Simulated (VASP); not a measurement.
Set up this calculation in VASP 6.6.1, as the native input.

* Task: single point
* Functional: PBEsol
* Potentials or basis: VASP PAW PBE potentials, release 64 (Mg, Se)
* Cutoff: 520 eV
* k mesh: 12 × 12 × 2
* Occupations: gaussian, width 0.03 eV
* Spin: no spin polarisation
* Dipole correction: no
* Further INCAR settings: ALGO = Normal; EDIFF = 1e-06; NBANDS = 51

The structure of MgSe lies in POSCAR:

```
MgSe
1.0
    4.1979968715      0.0000000288      0.0000000000
   -2.0989984607      3.6355719214      0.0000000000
    0.0000000000      0.0000000000     30.8488520578
Mg Se
9 9
Direct
    0.0000000000      0.0000000000     -0.0000000144
    0.3333333333      0.6666666667      0.1111110967
    0.6666666667      0.3333333333      0.2222222078
    0.0000000000      0.0000000000      0.3333333190
    0.3333333333      0.6666666667      0.4444444301
    0.6666666667      0.3333333333      0.5555555412
    0.0000000000      0.0000000000      0.6666666523
    0.3333333333      0.6666666667      0.7777777634
    0.6666666667      0.3333333333      0.8888888745
    0.0000000000      0.0000000000      0.0833333154
    0.3333333333      0.6666666667      0.1944444265
    0.6666666667      0.3333333333      0.3055555376
    0.0000000000      0.0000000000      0.4166666487
    0.3333333333      0.6666666667      0.5277777598
    0.6666666667      0.3333333333      0.6388888709
    0.0000000000      0.0000000000      0.7499999820
    0.3333333333      0.6666666667      0.8611110931
    0.6666666667      0.3333333333      0.9722222043
```

The input as run:

INCAR

```
SYSTEM = MgSe
  PREC = Accurate
  ENCUT = 520
  EDIFF = 1E-6
  ISMEAR = 0
  SIGMA = 0.03
  LREAL = .False.
  LASPH = .True.
  NELM = 120
  ALGO = Normal
  ISIF = 2
  LWAVE = .False.
  LCHARG = .False.
  GGA = PS
  NBANDS = 51
  GGA_COMPAT = .False.
```

KPOINTS

```
regular mesh
0
Gamma
  12 12 2
  0 0 0
```

Potentials or basis: VASP PAW PBE potentials, release 64 (Mg, Se).

Launch:

```bash
$ cat potpaw_PBE.64/Mg/POTCAR potpaw_PBE.64/Se/POTCAR > POTCAR
$ mpirun -np 1 vasp_std > vasp.out
```

Results of the run:

* Pressure: 0.0 GPa
* Band gap on the k mesh: 2.52 eV

Caveat: the PAW data sets were made with another functional, which shifts forces and pressure a little.

Run time: 34 min on 1 thread of Intel Xeon 8259CL (shared host), peak memory 0.99 GiB.
